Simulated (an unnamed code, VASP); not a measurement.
One calculation of Si2Mo, two programs

```
Mo Si
1.0
     4.58547    0.00000    0.00000
    -2.29274    3.97113    0.00000
     0.00000    0.00000    6.57976
Mo Si
3 6
Direct
  0.50000 0.50000 0.83333
  0.00000 0.50000 0.16667
  0.50000 0.00000 0.50000
  0.16387 0.32775 0.50000
  0.67225 0.83613 0.16667
  0.83613 0.16387 0.83333
  0.83613 0.67225 0.50000
  0.32775 0.16387 0.16667
  0.16387 0.83613 0.83333
```

Alike in both runs: task single point; functional PBE; k mesh 7 × 7 × 4; occupations gaussian, width 0.015 eV; no spin polarisation.

|  | VASP | unnamed code |
| --- | --- | --- |
| version | VASP 6.6.1 | unnamed code |
| potentials or method | VASP PAW PBE potentials, release 64 (Mo_sv, Si) | unnamed-code PAW |
| plane-wave cutoff (eV) | 520 | 420 |
| valence electrons in the cell | 66 | 66 |

VASP gave:

| Item | Value |
| --- | --- |
| gap on the k mesh at the Fermi level (eV) | 0.27 |
| least direct gap on the mesh (eV) | 0.63 |
| pressure (GPa) | 3.7 |
| traceless stress, the component that is largest in VASP (GPa) | -0.13 |
| rms of the force components (eV/Å) | 0.003 |

Question: What did the unnamed code give for the same quantities?

Answer: gap on the k mesh at the Fermi level (eV): 0.27; least direct gap on the mesh (eV): 0.63; pressure (GPa): 3.5; traceless stress, the component that is largest in VASP (GPa): -0.11; rms of the force components (eV/Å): 0.005.

Atom by atom the forces differ by 0.002 eV/Å (rms over components).

Noted on the unnamed code's run: odd divisions of the mesh miss points on the zone boundary, where band edges often lie, so the gap on the mesh can be too wide.

Time and hardware:

- unnamed code: 1.5 s of wall time on 4 threads of an Intel Xeon 6975P-C (Granite Rapids), started by `dft run input.yaml --threads 4 --pin off --max-ram 11264MiB --backend cpu --events-out ev --progress --plain --runs-dir out`.

Each time is that of a single run on a host shared with other jobs, which can slow it. A run may also have computed things that aren't shown. The unnamed code was a development build. These times show the scale of the cost.
